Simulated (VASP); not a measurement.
# InGaSe in VASP: further runs, part 2 of 2

VASP 6.6.1. Earlier steps stand in the parts before.

## Step 3: Single point, PBE

Contents of INCAR:

```
PREC     = Accurate       # precision mode
ENCUT    = 500            # plane-wave cutoff, eV
EDIFF    = 1E-6           # SCF threshold, eV
ISMEAR   = 0              # smearing method
SIGMA    = 0.15           # smearing width, eV
LREAL    = False          # projectors in reciprocal space
LASPH    = True           # aspherical terms in the spheres
NELM     = 120            # most SCF steps
ALGO     = Normal         # electronic algorithm
ISIF     = 2              # what is computed and relaxed
LWAVE    = False          # write WAVECAR
LCHARG   = False          # write CHGCAR
GGA      = PE             # functional
NBANDS   = 41             # bands
GGA_COMPAT= False
```

Contents of KPOINTS:

```
regular mesh
0
Gamma
  2 2 2
```

Contents of POSCAR:

```
InGaSe
1.0
    5.1391446897      0.0000000000      0.0000000000
    0.0000000000      5.1391446897      0.0000000000
    0.0000000000      0.0000000000      5.7427768886
In Ga Se
2 2 2
Direct
    0.0000000000      0.5000000000      0.9981401313
    0.5000000000      0.0000000000      0.0018598687
    0.0000000000      0.0000000000      0.2620424218
    0.0000000000      0.0000000000      0.7379575782
    0.5000000000      0.5000000000      0.7269471298
    0.5000000000      0.5000000000      0.2730528702
```

Potentials or basis: VASP PAW PBE potentials, release 64 (In_d, Ga_d, Se).

Started as:

```sh
$ cat potpaw_PBE.64/In_d/POTCAR potpaw_PBE.64/Ga_d/POTCAR potpaw_PBE.64/Se/POTCAR > POTCAR
$ mpirun -np 1 vasp_std > vasp.out
```

OUTCAR:

```text
PREC = Accurate
   ENCUT = 500
   EDIFF = 1E-6
   ISMEAR = 0
   LREAL = False
   LASPH = True
   NELM = 120
   ISIF = 2
   GGA = PE

 ion  position               nearest neighbor table
   1  0.000  0.500  0.998-   4 2.97   4 2.97   3 2.98   3 2.98   5 3.00   5 3.00   6 3.02   6 3.02
                             2 3.63   2 3.63   2 3.63   2 3.63
   2  0.500  0.000  0.002-   3 2.97   3 2.97   4 2.98   4 2.98   6 3.00   6 3.00   5 3.02   5 3.02
                             1 3.63   1 3.63   1 3.63   1 3.63
   3  0.000  0.000  0.262-   4 2.73   2 2.97   2 2.97   1 2.98   1 2.98
   4  0.000  0.000  0.738-   3 2.73   1 2.97   1 2.97   2 2.98   2 2.98
   5  0.500  0.500  0.727-   6 2.61   1 3.00   1 3.00   2 3.02   2 3.02
   6  0.500  0.500  0.273-   5 2.61   2 3.00   2 3.00   1 3.02   1 3.02

  LATTYP: Found a simple tetragonal cell.
 ALAT       =     5.1391446897
 C/A-ratio  =     1.1174577163

  Lattice vectors:

 A1 = (   5.1391446897,   0.0000000000,   0.0000000000)
 A2 = (   0.0000000000,   5.1391446897,   0.0000000000)
 A3 = (   0.0000000000,   0.0000000000,   5.7427768886)

Analysis of symmetry for initial positions (statically):
=====================================================================
 Subroutine PRICEL returns:
 Original cell was already a primitive cell.

 Routine SETGRP: Setting up the symmetry group for a
 simple tetragonal supercell.

 Subroutine GETGRP returns: Found  8 space group operations
 (whereof  8 operations were pure point group operations)
 out of a pool of 16 trial point group operations.

The static configuration has the point symmetry D_2d.

Analysis of symmetry for dynamics (positions and initial velocities):
=====================================================================
 Subroutine PRICEL returns:
 Original cell was already a primitive cell.

 Routine SETGRP: Setting up the symmetry group for a
 simple tetragonal supercell.

 Subroutine GETGRP returns: Found  8 space group operations
[... 114 lines left out ...]
  Fermi-wavevector in a.u.,A,eV,Ry     =   1.227911  2.320416 20.514399  1.507766
  Thomas-Fermi vector in A             =   2.362857
   LORBIT       =      0    0 simple, 1 ext, 2 COOP (PROOUT), +10 PAW based schemes
   GGA     = PE    functional components
   LHFCALC =     F    Hartree Fock is set to
   AEXX    =    0.0000 exact exchange contribution
   IVDW    =     0    specifies the selected vdW correction
   LEPSILON=     F    determine dielectric tensor
   LRPA    =     F    only Hartree local field effects (RPA)
 non-spin polarized calculation
 Gauss-broadening in eV      SIGMA  =   0.15
  energy-cutoff  :      500.00
  volume of cell :      151.67
 maximum number of plane-waves:      3900
 NGX is ok and might be reduce to    40

 number of electron      63.9999999 magnetization

 Free energy of the ion-electron system (eV)
  ---------------------------------------------------
  ext. energy  EPLUGINS =         0.00000000
  ---------------------------------------------------
  free energy    TOTEN  =       -18.77170855 eV

  energy without entropy =      -18.77049715  energy(sigma->0) =      -18.77110285

 E-fermi :   4.8684     XC(G=0):  -9.6529

 val. band max:        4.5844624328   @ k =   0.0000   0.0000   0.0000
 cond. band min:       5.1650298097   @ k =   0.5000   0.0000   0.0000
 fundamental gap:      0.5805673769
 Fermi energy:         4.8684127146

 k-point     1 :       0.0000    0.0000    0.0000
  band No.  band energies     occupation
      1     -10.2396      2.00000
      2     -10.1241      2.00000
      3     -10.1063      2.00000
      4     -10.1048      2.00000
      5     -10.1048      2.00000
      6     -10.0972      2.00000
[... 253 lines left out ...]
     40      10.0494      0.00000
     41      10.3679      0.00000

------------------------ aborting loop because EDIFF is reached ----------------------------------------

  FORCE on cell =-STRESS in cart. coord.  units (eV):
  Direction    XX          YY          ZZ          XY          YZ          ZX
  --------------------------------------------------------------------------------------
  -------------------------------------------------------------------------------------
  Total       -0.1129013     -0.1129013     -0.1974479      0.0000000      0.0000000      0.0000000
  in kB       -1.1926300     -1.1926300     -2.0857369      0.0000000      0.0000000      0.0000000
  external PRESSURE =      -1.4903323 kB  Pullay stress =       0.0000000 kB

 VOLUME and BASIS-vectors are now :
 -----------------------------------------------------------------------------
  energy-cutoff  :      500.00
  volume of cell :      151.67
      direct lattice vectors                 reciprocal lattice vectors
     5.139144690  0.000000000  0.000000000     0.194584909  0.000000000  0.000000000
     0.000000000  5.139144690  0.000000000     0.000000000  0.194584909  0.000000000
     0.000000000  0.000000000  5.742776889     0.000000000  0.000000000  0.174131787

 POSITION                                       TOTAL-FORCE (eV/Angst)
 -----------------------------------------------------------------------------------
      0.00000      2.56957      5.73210         0.000000     -0.000000      0.013764
      2.56957      0.00000      0.01068         0.000000     -0.000000     -0.013764
      0.00000      0.00000      1.50485         0.000000     -0.000000     -0.045098
      0.00000      0.00000      4.23793         0.000000     -0.000000      0.045098
      2.56957      2.56957      4.17470         0.000000      0.000000      0.023631
      2.56957      2.56957      1.56808         0.000000     -0.000000     -0.023631
 -----------------------------------------------------------------------------------
    total drift:                               -0.000000      0.000000      0.000000

  FREE ENERGIE OF THE ION-ELECTRON SYSTEM (eV)
  ---------------------------------------------------
  free  energy   TOTEN  =       -18.7717085522 eV

  energy  without entropy=      -18.7704971499  energy(sigma->0) =      -18.77110285
```

Wall time 35 s (1 thread of Intel Xeon 8481C, shared host); peak memory 0.25 GiB.

What came out:

```
Free energy            : -18.7717 eV
Pressure               : -0.1 GPa
Largest force          : 0.045 eV/Å
Band gap on the k mesh : zero (bands 32 and 33 overlap by 1.59 eV)
```

Forces in eV/Å, atoms in the order of the input:
```
In   0.000  0.000  0.014
In   0.000  0.000 -0.014
Ga   0.000  0.000 -0.045
Ga   0.000  0.000  0.045
Se   0.000  0.000  0.024
Se   0.000  0.000 -0.024
```

Stress tensor (GPa, compression positive):
```
-0.12  0.00  0.00
 0.00 -0.12  0.00
 0.00  0.00 -0.21
```

Levels at points of the mesh, in eV from the Fermi level:
| k point | band 28 | band 29 | band 30 | band 31 | band 32 | band 33 | band 34 | band 35 | band 36 | band 37 |
| --- | --- | --- | --- | --- | --- | --- | --- | --- | --- | --- |
| (0.00, 0.00, 0.00) | -3.18 | -2.25 | -1.51 | -1.51 | -0.28 | -0.28 | 1.18 | 2.29 | 2.55 | 2.99 |
| (0.50, 0.00, 0.00) | -3.76 | -2.42 | -1.60 | -1.32 | -0.85 | 0.30 | 0.78 | 2.69 | 2.78 | 2.83 |
| (0.50, 0.50, 0.00) | -2.93 | -2.93 | -2.21 | -0.68 | -0.68 | 2.30 | 2.30 | 2.82 | 2.98 | 2.98 |
| (0.00, 0.00, 0.50) | -3.00 | -2.91 | -2.91 | -1.99 | 0.32 | 0.32 | 1.32 | 1.43 | 1.98 | 2.20 |
| (0.50, 0.00, 0.50) | -2.87 | -2.67 | -2.60 | -1.11 | -1.08 | -0.92 | 1.01 | 1.03 | 2.42 | 3.32 |
| (0.50, 0.50, 0.50) | -4.20 | -2.71 | -1.98 | 0.67 | 0.67 | 1.75 | 1.75 | 3.13 | 3.17 | 3.83 |

Caveat: the k points lie up to 0.61 Å⁻¹ apart, too coarse for converged energies and pressures of a metal; spin-orbit coupling is left out, which moves the levels of the heavy elements.

The gap in the log of VASP goes by the Fermi energy; the results here count the filled bands.